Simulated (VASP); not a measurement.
ScAl2, 6 atoms in the cell. It takes space group Fd-3m (No. 227, cubic). Conventional cell: a = 7.555 Å, b = 7.555 Å, c = 7.555 Å, α = 90.00°, β = 90.00°, γ = 90.00°. Within 4.1 Å of Sc (site symmetry -43m) lie 12 Al at 3.13 Å and 4 Sc at 3.27 Å. Within 3.5 Å of Al (site symmetry -3m) lie 6 Al at 2.67 Å and 6 Sc at 3.13 Å. 

```yaml
Program: VASP 6.6.1
Task: single point
Functional: r2SCAN
Potentials_or_basis: VASP PAW PBE potentials, release 64 (Sc_sv, Al)
Cutoff: 550 eV
k_mesh: 5 × 5 × 5
Occupations: gaussian, width 0.1 eV
Spin: no spin polarisation
Dipole_correction: no
Further_INCAR_settings: ALGO = Normal; EDIFF = 1e-06; NBANDS = 26
```

Potentials or basis: VASP PAW PBE potentials, release 64 (Sc_sv, Al).

The run is started by

```console
$ cat potpaw_PBE.64/Sc_sv/POTCAR potpaw_PBE.64/Al/POTCAR > POTCAR
$ cp INCAR.step1 INCAR
$ mpirun -np 1 vasp_std > vasp.out
$ cp INCAR.step2 INCAR
$ mpirun -np 1 vasp_std > vasp.out
```

Hardware: 1 thread of Intel(R) Xeon(R) Processor (Emerald Rapids) (shared host).

Q: Estimate the wall time of this run.

A: Wall time 3.1 min on 1 thread of Intel(R) Xeon(R) Processor (Emerald Rapids), on a shared host, peak memory 0.29 GiB. Counts: k points 10.
